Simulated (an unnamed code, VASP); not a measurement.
## One calculation of CuNi3, two programs

File INCAR:

```
PREC = Accurate
ENCUT = 520
EDIFF = 1E-7
ISMEAR = -1
SIGMA = 0.05
LREAL = False
LASPH = True
NELM = 150
ALGO = Normal
ISIF = 2
LWAVE = False
LCHARG = False
ISPIN = 2
MAGMOM = 0.6 1 1 1
LORBIT = 11
LMAXMIX = 4
GGA = PS
NBANDS = 32
```

Contents of KPOINTS:

```
regular mesh
0
Gamma
  12 12 4
```

Contents of POSCAR:

```
CuNi3
1.0
    1.3952120000     -1.9871540000      0.0000000000
    1.3952120000      1.9871540000      0.0000000000
    0.0000000000      0.0000000000      7.9348860000
Cu Ni
1 3
Direct
    0.0000000000      0.0000000000      0.0000000000
    0.5000000000      0.5000000000      0.2546860000
    0.0000000000      0.0000000000      0.5000000000
    0.5000000000      0.5000000000      0.7453140000
```

File input.yaml:

```yaml
crystal:
  lattice:
    - [1.395212, -1.987154, 0.0]
    - [1.395212, 1.987154, 0.0]
    - [0.0, 0.0, 7.934886]
  atoms:
    - { symbol: Cu, position: [0.0, 0.0, 0.0], spin: 0.6 }
    - { symbol: Ni, position: [0.5, 0.5, 0.254686], spin: 1.0 }
    - { symbol: Ni, position: [0.0, 0.0, 0.5], spin: 1.0 }
    - { symbol: Ni, position: [0.5, 0.5, 0.745314], spin: 1.0 }
kpoints:
  mp_grid: { grid: [12, 12, 4] }
scf:
  occupations: { method: fermi_dirac, width: 0.05 }
hamiltonian:
  xc: pbesol
  pseudopotentials: { kind: all_electron, lapw: { basis_error: 0.001 } }
magnetization:
  spin_polarized: true
output:
  forces: true
  stress: true
  eigenvalues: true
  populations: true
```

Alike in both runs: task single point; functional PBEsol; k mesh 12 × 12 × 4; occupations fermi-dirac, width 0.05 eV; collinear spin.

```csv
,VASP,unnamed code
version,VASP 6.6.1,unnamed code
potentials or method,"VASP PAW PBE potentials, release 64 (Cu, Ni), cutoff 520 eV","all-electron LAPW, scalar-relativistic"
```

|  | VASP | unnamed code | unnamed code less VASP |
| --- | --- | --- | --- |
| gap on the k mesh at the Fermi level (eV) | none | none | - |
| pressure (GPa) | -6.0 | -6.3 | -0.24 |
| traceless stress, the component that is largest in VASP (GPa) | 0.73 | 0.75 | +0.018 |
| rms of the force components (eV/Å) | 0.010 | 0.006 | -0.0036 |
| net moment per atom (μB) | 0.32 | 0.33 | +0.010 |
| size of the moment on the site where the two differ most (μB) | 0.39 | 0.41 | +0.026 |

VASP's potentials were made for PBE, not for PBEsol. Site moments also hang on the region over which each program counts them. Atom by atom the forces differ by 0.004 eV/Å (rms over components). A gap of «none» marks a metal or a gap that the smearing closes. The unnamed code ran all-electron here, and VASP with PAW potentials.

Time and hardware:

- unnamed code: 83 s of wall time on 4 threads of an Arm Neoverse V2, started by `dft run input.yaml --threads 4 --pin off --max-ram 12288MiB --backend cpu --events-out ev --progress --plain --runs-dir out`.

Each run was timed once on a host shared with other jobs, which can slow it. A run may also have computed things that aren't shown. The unnamed code was a development build. These times show the scale of the cost.
